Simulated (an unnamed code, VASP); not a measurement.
# Two plane-wave programs on Sn4H

File INCAR:

```
SYSTEM = Sn4H
PREC = Accurate
ENCUT = 600
EDIFF = 1E-7
ISMEAR = 0
SIGMA = 0.1
LREAL = .FALSE.
LASPH = .TRUE.
NELM = 60
ALGO = Normal
ISIF = 3
LWAVE = .FALSE.
LCHARG = .FALSE.
GGA = PE
IBRION = 2
NSW = 100
EDIFFG = -0.01
```

KPOINTS

```
Automatic mesh
0
G
  6 6 6
  0 0 0
```

File POSCAR:

```
Sn4H
1.0
    4.9021434965      0.0000000000      0.0000000000
    0.0000000000      4.9021434965      0.0000000000
    0.0000000000      0.0000000000      4.9021434965
Sn H
4 1
Direct
    0.7382488289      0.2617511711      0.7382488289
    0.2617511711      0.7382488289      0.7382488289
    0.7382488289      0.7382488289      0.2617511711
    0.2617511711      0.2617511711      0.2617511711
    0.0000000000      0.0000000000      0.0000000000
```

Input for the unnamed code:

```yaml
crystal:
  lattice:
    - [4.9021434965, 0.0, 0.0]
    - [0.0, 4.9021434965, 0.0]
    - [0.0, 0.0, 4.9021434965]
  atoms:
    - { symbol: Sn, position: [0.7382488289, 0.2617511711, 0.7382488289] }
    - { symbol: Sn, position: [0.2617511711, 0.7382488289, 0.7382488289] }
    - { symbol: Sn, position: [0.7382488289, 0.7382488289, 0.2617511711] }
    - { symbol: Sn, position: [0.2617511711, 0.2617511711, 0.2617511711] }
    - { symbol: H, position: [0.0, 0.0, 0.0] }
basis:
  ecutwfc: 420
kpoints:
  mp_grid: { grid: [6, 6, 6] }
hamiltonian:
  xc: pbe
scf:
  occupations: { method: gaussian, width: 0.1 }
output:
  forces: true
  stress: true
  eigenvalues: true
relax:
  adjacent_minimum: "off"
  f_tol: 0.01
  max_steps: 80
  cell: { stress_tol: 0.05 }
```

Alike in both runs: task relaxation of cell and atoms; functional PBE; k mesh 6 × 6 × 6; occupations gaussian, width 0.1 eV; no spin polarisation.

|  | VASP | unnamed code |
| --- | --- | --- |
| version | VASP 6.6.1 | unnamed code |
| potentials or method | VASP PAW PBE potentials, release 64 (Sn_d, H) | scalar-relativistic, plane waves, PAW |
| plane-wave cutoff (eV) | 600 | 420 |
| valence electrons in the cell | 57 | 57 |

|  | VASP | unnamed code | unnamed code less VASP |
| --- | --- | --- | --- |
| gap on the k mesh at the Fermi level, each at its own relaxed structure (eV) | none | none | - |
| relaxed volume (Å³/atom) | 23.78 | 23.78 | +0.001 |
| relaxed length of the cell vector where the two differ most in proportion (Å) | 4.917 | 4.917 | 0.0000 |

A gap of «none» marks a metal or a gap that the smearing closes.

Cost of the runs:

|  | unnamed code | VASP |
| --- | --- | --- |
| wall time | 19 s | not given |
| run on | 1 thread | 1 core |
| processor | Intel Xeon 6975P-C (Granite Rapids) | Intel Xeon Platinum 8488C (Sapphire Rapids) |
| launch command | `dft run input.yaml --threads 1 --pin off --max-ram 2560MiB --backend cpu --events-out ev --progress --plain --runs-dir out` | `mpirun -np 1 vasp_std > vasp.out` |

Each run was timed once on a host shared with other jobs, which can slow it. The unnamed code's time covers its whole relaxation, of 5 steps. The unnamed code was a development build. These times show the scale of the cost.
